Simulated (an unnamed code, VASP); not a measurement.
**Ta2AlN3: VASP beside the unnamed code**

```
CELL_PARAMETERS angstrom
3.20321 0.00000 0.00000
-1.60160 2.77406 0.00000
0.00000 0.00000 8.41963
ATOMIC_POSITIONS crystal
Ta 0.00000 0.00000 0.00413
Ta 0.66667 0.33333 0.35406
Al 0.33333 0.66667 0.65858
N 0.33333 0.66667 0.89150
N 0.66667 0.33333 0.60405
N 0.00000 0.00000 0.23768
```

Alike in both runs: functional PBE; k mesh 12 × 12 × 6; occupations gaussian, width 0.1 eV; no spin polarisation.

The unnamed code relaxed the structure, and its values are those at the end. VASP's run is a single point on that final structure, the one shown.

```csv
,VASP,unnamed code
version,VASP 6.6.1,unnamed code
potentials or method,"VASP PAW PBE potentials, release 64 (Ta_sv_GW, Al, N)","scalar-relativistic, plane waves, PAW"
plane-wave cutoff (eV),700,420
valence electrons in the cell,44,44
```

|  | VASP | unnamed code | unnamed code less VASP |
| --- | --- | --- | --- |
| gap on the k mesh at the Fermi level (eV) | none | none | - |
| pressure (GPa) | -0.1 | 0.0 | +0.13 |
| rms of the force components (eV/Å) | 0.011 | 0.001 | -0.0096 |

A gap of «none» marks a metal or a gap that the smearing closes. The functional is the same, so the differences come from potentials, cutoffs and numerics.

Spin-orbit coupling is off throughout.

How long it took:

- unnamed code: 257 s of wall time on 1 thread of an Intel Xeon at 2.5 GHz (Skylake/Cascade Lake), started by `dft run input.yaml --threads 1 --pin off --max-ram 2560MiB --backend cpu --events-out ev --progress --plain --runs-dir out`.

Each time is that of a single run on a shared host, so it is rough. The unnamed code's time covers its whole relaxation, of 5 steps. The unnamed code was a development build.
